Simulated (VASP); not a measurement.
# Au (Im-3m) in VASP: single point with PBEsol

Aim: the single point of Au with PBEsol.

All numbers are computed with VASP 6.6.1; they aren't measurements. Logs are shortened: lines on timing, memory, paths and dates and some standing lists are left out, and cuts for length are marked.

## (1) The cell of the first run

Symmetry: Im-3m, No. 229, cubic system. The conventional cell has a = 3.242 Å, b = 3.242 Å, c = 3.242 Å, α = 90.00°, β = 90.00°, γ = 90.00°. Within 3.7 Å of Au (site symmetry m-3m) lie 14 Au at 2.81 to 3.24 Å.

This isn't the form of Au at room conditions, which is fcc.

## (2) Single point, PBEsol

File INCAR:

```
ALGO = Normal
EDIFF = 1E-6
ENCUT = 500
GGA = PS
GGA_COMPAT = False
ISIF = 2
ISMEAR = 0
LASPH = True
LCHARG = False
LREAL = False
LWAVE = False
NBANDS = 12
NELM = 120
PREC = Accurate
SIGMA = 0.1
```

File KPOINTS:

```
k-points
0
Gamma
  18 18 18
```

File POSCAR:

```
Au
1.0
   -1.6210845928      1.6210845928      1.6210845928
    1.6210845928     -1.6210845928      1.6210845928
    1.6210845928      1.6210845928     -1.6210845928
Au
1
Direct
    0.0000000000      0.0000000000      0.0000000000
```

Potentials or basis: VASP PAW PBE potentials, release 64 (Au).

Command:

```bash
> cat potpaw_PBE.64/Au/POTCAR > POTCAR
> mpirun -np 1 vasp_std > vasp.out
```

OUTCAR:

```text
EDIFF = 1E-6
   ENCUT = 500
   GGA = PS
   ISIF = 2
   ISMEAR = 0
   LASPH = True
   LREAL = False
   NELM = 120
   PREC = Accurate

 ion  position               nearest neighbor table
   1  0.000  0.000  0.000-

  LATTYP: Found a body centered cubic cell.
 ALAT       =     3.2421691856

  Lattice vectors:

 A1 = (  -1.6210845928,   1.6210845928,   1.6210845928)
 A2 = (   1.6210845928,  -1.6210845928,   1.6210845928)
 A3 = (   1.6210845928,   1.6210845928,  -1.6210845928)

Analysis of symmetry for initial positions (statically):
=====================================================================
 Subroutine PRICEL returns:
 Original cell was already a primitive cell.

 Routine SETGRP: Setting up the symmetry group for a
 body centered cubic supercell.

 Subroutine GETGRP returns: Found 48 space group operations
 (whereof 48 operations were pure point group operations)
 out of a pool of 48 trial point group operations.

The static configuration has the point symmetry O_h .

Analysis of symmetry for dynamics (positions and initial velocities):
=====================================================================
 Subroutine PRICEL returns:
 Original cell was already a primitive cell.

 Routine SETGRP: Setting up the symmetry group for a
 body centered cubic supercell.

 Subroutine GETGRP returns: Found 48 space group operations
 (whereof 48 operations were pure point group operations)
 out of a pool of 48 trial point group operations.

The dynamic configuration has the point symmetry O_h .

 Subroutine INISYM returns: Found 48 space group operations
 (whereof 48 operations are pure point group operations),
 and found     1 'primitive' translations

----------------------------------------------------------------------------------------

                                     Primitive cell

  volume of cell :      17.0403

  direct lattice vectors                    reciprocal lattice vectors
    -1.621084593  1.621084593  1.621084593     0.000000000  0.308435477  0.308435477
     1.621084593 -1.621084593  1.621084593     0.308435477  0.000000000  0.308435477
     1.621084593  1.621084593 -1.621084593     0.308435477  0.308435477  0.000000000

  length of vectors
     2.807800878  2.807800878  2.807800878     0.436193635  0.436193635  0.436193635

  position of ions in fractional coordinates (direct lattice)
     0.000000000  0.000000000  0.000000000

  ion indices of the primitive-cell ions
   primitive index   ion index
                 1           1

----------------------------------------------------------------------------------------

 KPOINTS: k-points

Automatic generation of k-mesh.
 Grid dimensions read from file:
 generate k-points for:   18   18   18

 Generating k-lattice:

  Cartesian coordinates                     Fractional coordinates (reciprocal lattice)
     0.000000000  0.017135304  0.017135304     0.055555556  0.000000000  0.000000000
     0.017135304  0.000000000  0.017135304     0.000000000  0.055555556  0.000000000
     0.017135304  0.017135304  0.000000000     0.000000000  0.000000000  0.055555556

  Length of vectors
     0.024232980  0.024232980  0.024232980

  Shift w.r.t. Gamma in fractional coordinates (k-lattice)
     0.000000000  0.000000000  0.000000000

 Subroutine IBZKPT returns following result:
 ===========================================

 Found    195 irreducible k-points:

 Following reciprocal coordinates:
            Coordinates               Weight
  0.000000  0.000000  0.000000      1.000000
  0.055556  0.000000  0.000000     12.000000
  0.111111  0.000000  0.000000     12.000000
  0.166667  0.000000  0.000000     12.000000
  0.222222  0.000000  0.000000     12.000000
  0.277778  0.000000  0.000000     12.000000
[... 16 lines left out ...]
  0.333333  0.111111  0.000000     48.000000
  0.388889  0.111111  0.000000     48.000000
 [... further k-points ...]
   k-points           NKPTS =    195   k-points in BZ     NKDIM =    195   number of bands    NBANDS=     12
   number of dos      NEDOS =    301   number of ions     NIONS =      1
   total plane-waves  NPLWV =   8000
   dimension x,y,z NGX =    20 NGY =   20 NGZ =   20
   dimension x,y,z NGXF=    40 NGYF=   40 NGZF=   40
   ions per type =               1
   NGX,Y,Z   is equivalent  to a cutoff of  11.84, 11.84, 11.84 a.u.
   NGXF,Y,Z  is equivalent  to a cutoff of  23.68, 23.68, 23.68 a.u.
 SYSTEM =  unknown system
   PREC   = accura    normal or accurate (medium, high low for compatibility)
   ISTART =      0    job   : 0-new  1-cont  2-samecut
   ICHARG =      2    charge: 1-file 2-atom 10-const
   ISPIN  =      1    spin polarized calculation?
   LNONCOLLINEAR =      F non collinear calculations
   LSORBIT =      F    spin-orbit coupling
   LASPH  =      T    aspherical Exc in radial PAW
   ENCUT  =  500.0 eV  36.75 Ry    6.06 a.u.   5.12  5.12  5.12*2*pi/ulx,y,z
   NELM   =    120;   NELMIN=  2; NELMDL= -5     # of ELM steps
   EDIFF  = 0.1E-05   stopping-criterion for ELM
   LREAL  =      F    real-space projection
   EDIFFG = 0.1E-04   stopping-criterion for IOM
   NSW    =      0    number of steps for IOM
   IBRION =     -1    ionic relax: 0-MD 1-quasi-New 2-CG
   NFREE  =      0    steps in history (QN), initial steepest desc. (CG)
   ISIF   =      2    stress and relaxation
   ISYM   =      2    0-nonsym 1-usesym 2-fastsym
   POTIM  = 0.5000    time-step for ionic-motion
   TEBEG  =    0.0;   TEEND  =   0.0 temperature during run
   PSTRESS=    0.0 pullay stress
   NELECT =      11.0000    total number of electrons
   NUPDOWN=      -1.0000    fix difference up-down
   EMIN   =  10.00;   EMAX   =-10.00  energy-range for DOS
   EFERMI =   0.00;   METHOD = LEGACY
   ISMEAR =     0;   SIGMA  =   0.10  broadening in eV -4-tet -1-fermi 0-gaus
   EFERMI_NEDOS =   21; number of points for ismear=-14 and -15
   IALGO  =     38    algorithm
   IMIX   =      4    mixing-type and parameters
     AMIX     =   0.40;   BMIX     =  1.00
     AMIX_MAG =   1.60;   BMIX_MAG =  1.00
  volume/ion in A,a.u.               =      17.04       114.99
  Fermi-wavevector in a.u.,A,eV,Ry     =   1.414860  2.673697 27.236524  2.001828
  Thomas-Fermi vector in A             =   2.536358
   LORBIT       =      0    0 simple, 1 ext, 2 COOP (PROOUT), +10 PAW based schemes
   GGA     = PS    functional components
   LHFCALC =     F    Hartree Fock is set to
   AEXX    =    0.0000 exact exchange contribution
   IVDW    =     0    specifies the selected vdW correction
   LEPSILON=     F    determine dielectric tensor
   LRPA    =     F    only Hartree local field effects (RPA)
 non-spin polarized calculation
 Gauss-broadening in eV      SIGMA  =   0.10
  energy-cutoff  :      500.00
  volume of cell :       17.04
 maximum number of plane-waves:       446
   NGX = 11   NGY = 11   NGZ = 11

 number of electron      11.0000003 magnetization

 Free energy of the ion-electron system (eV)
  ---------------------------------------------------
  ext. energy  EPLUGINS =         0.00000000
  ---------------------------------------------------
  free energy    TOTEN  =        -3.90494961 eV

  energy without entropy =       -3.90452555  energy(sigma->0) =       -3.90473758

 E-fermi :   9.3039     XC(G=0): -12.8882

 val. band max:        9.2610377147   @ k =   0.3889   0.0556   0.0556
 cond. band min:       9.3687277302   @ k =  -0.3333   0.3333   0.3333
 fundamental gap:      0.1076900155
 Fermi energy:         9.3039243186

 k-point     1 :       0.0000    0.0000    0.0000
  band No.  band energies     occupation
      1      -0.6308      2.00000
      2       4.4159      2.00000
      3       4.4159      2.00000
      4       4.4159      2.00000
      5       6.3692      2.00000
      6       6.3692      2.00000
      7      25.7798      0.00000
      8      25.7798      0.00000
      9      25.7798      0.00000
     10      33.5976      0.00000
     11      33.5976      0.00000
     12      33.5976      0.00000

 k-point     2 :       0.0556    0.0000    0.0000
  band No.  band energies     occupation
      1      -0.5164      2.00000
      2       4.3788      2.00000
      3       4.4190      2.00000
      4       4.4972      2.00000
      5       6.3237      2.00000
      6       6.3718      2.00000
      7      25.7785      0.00000
      8      25.8129      0.00000
      9      25.9278      0.00000
     10      32.1104      0.00000
     11      32.2650      0.00000
     12      33.1869      0.00000

 k-point     3 :       0.1111    0.0000    0.0000
  band No.  band energies     occupation
      1      -0.1821      2.00000
      2       4.2736      2.00000
      3       4.4242      2.00000
      4       4.7368      2.00000
      5       6.2124      2.00000
      6       6.3804      2.00000
      7      25.5727      0.00000
      8      25.8080      0.00000
      9      26.3597      0.00000
     10      30.4726      0.00000
     11      30.7683      0.00000
     12      32.0767      0.00000

 k-point     4 :       0.1667    0.0000    0.0000
  band No.  band energies     occupation
      1       0.3406      2.00000
      2       4.1167      2.00000
      3       4.4313      2.00000
      4       5.1215      2.00000
      5       6.0977      2.00000
      6       6.3972      2.00000
      7      24.5504      0.00000
      8      25.4751      0.00000
      9      27.0397      0.00000
     10      29.4165      0.00000
     11      30.2047      0.00000
     12      30.5313      0.00000

 k-point     5 :       0.2222    0.0000    0.0000
  band No.  band energies     occupation
      1       0.9760      2.00000
      2       3.9310      2.00000
      3       4.4864      2.00000
      4       5.6270      2.00000
      5       6.0416      2.00000
      6       6.4236      2.00000
      7      22.5813      0.00000
      8      24.6994      0.00000
      9      27.9093      0.00000
     10      28.8044      0.00000
     11      29.3404      0.00000
     12      30.5663      0.00000
[... 228 lines left out ...]
      1       1.8585      2.00000
      2       3.8039      2.00000
      3       4.3495      2.00000
      4       5.9580      2.00000
      5       6.5073      2.00000
      6       6.7502      2.00000
      7      20.2540      0.00000
      8      23.0504      0.00000
      9      25.3020      0.00000
     10      28.3336      0.00000
     11      31.6229      0.00000
     12      32.4983      0.00000

 k-point    22 :       0.2778    0.1111   -0.0000
  band No.  band energies     occupation
      1       2.2078      2.00000
      2       3.6371      2.00000
      3       4.8069      2.00000
      4       6.0556      2.00000
      5       6.5855      2.00000
      6       7.5206      2.00000
      7      17.9058      0.00000
      8      22.2335      0.00000
      9      24.2590      0.00000
     10      29.1916      0.00000
     11      32.1856      0.00000
     12      32.6602      0.00000

 k-point    23 :       0.3333    0.1111    0.0000
  band No.  band energies     occupation
      1       2.2981      2.00000
      2       3.5088      2.00000
      3       5.4423      2.00000
      4       6.1866      2.00000
      5       6.7141      2.00000
      6       8.4173      2.00000
      7      15.6917      0.00000
      8      21.5466      0.00000
      9      23.3902      0.00000
     10      29.9851      0.00000
     11      32.4739      0.00000
     12      32.5521      0.00000

 k-point    24 :       0.3889    0.1111    0.0000
  band No.  band energies     occupation
      1       2.2852      2.00000
      2       3.4286      2.00000
      3       5.8825      2.00000
      4       6.2308      2.00000
      5       7.0081      2.00000
      6       9.4359      0.06199
      7      13.7688      0.00000
      8      21.0735      0.00000
      9      22.8198      0.00000
     10      30.6048      0.00000
     11      32.1768      0.00000
     12      32.6779      0.00000

 [... further k-points ...]

------------------------ aborting loop because EDIFF is reached ----------------------------------------

  FORCE on cell =-STRESS in cart. coord.  units (eV):
  Direction    XX          YY          ZZ          XY          YZ          ZX
  --------------------------------------------------------------------------------------
  -------------------------------------------------------------------------------------
  Total       -0.0317579     -0.0317579     -0.0317579      0.0000000     -0.0000000      0.0000000
  in kB       -2.9859677     -2.9859677     -2.9859677      0.0000000     -0.0000000      0.0000000
  external PRESSURE =      -2.9859677 kB  Pullay stress =       0.0000000 kB

 VOLUME and BASIS-vectors are now :
 -----------------------------------------------------------------------------
  energy-cutoff  :      500.00
  volume of cell :       17.04
      direct lattice vectors                 reciprocal lattice vectors
    -1.621084593  1.621084593  1.621084593     0.000000000  0.308435477  0.308435477
     1.621084593 -1.621084593  1.621084593     0.308435477  0.000000000  0.308435477
     1.621084593  1.621084593 -1.621084593     0.308435477  0.308435477  0.000000000

 POSITION                                       TOTAL-FORCE (eV/Angst)
 -----------------------------------------------------------------------------------
      0.00000      0.00000      0.00000        -0.000000      0.000000      0.000000
 -----------------------------------------------------------------------------------
    total drift:                                0.000000     -0.000000      0.000000

  FREE ENERGIE OF THE ION-ELECTRON SYSTEM (eV)
  ---------------------------------------------------
  free  energy   TOTEN  =        -3.9049496091 eV

  energy  without entropy=       -3.9045255458  energy(sigma->0) =       -3.90473758
```

Run time: 17 s. Hardware: 1 thread of Intel Xeon (Emerald Rapids), shared host; peak memory 0.15 GiB.

Results:

* Free energy: -3.9049 eV
* Pressure: -0.3 GPa
* Band gap on the k mesh: zero (an odd number of electrons rules out a gap without spin polarisation)

Levels at points of the mesh, in eV from the Fermi level:
```tsv
k point	band 2	band 3	band 4	band 5	band 6	band 7	band 8	band 9	band 10	band 11
(0.00, 0.00, 0.00)	-4.89	-4.89	-4.89	-2.93	-2.93	16.48	16.48	16.48	24.29	24.29
(0.50, 0.00, 0.00)	-5.99	-3.08	-2.73	-1.38	-0.72	3.54	12.33	13.86	21.81	22.18
(0.50, 0.50, 0.50)	-6.86	-1.77	-1.77	-1.77	6.23	6.23	6.23	9.68	15.99	15.99
```

Caveat: the PAW data sets were made with another functional, which shifts forces and pressure a little; spin-orbit coupling is left out, which moves the levels of the heavy elements.

The gap in the log of VASP goes by the Fermi energy; the results here count the filled bands.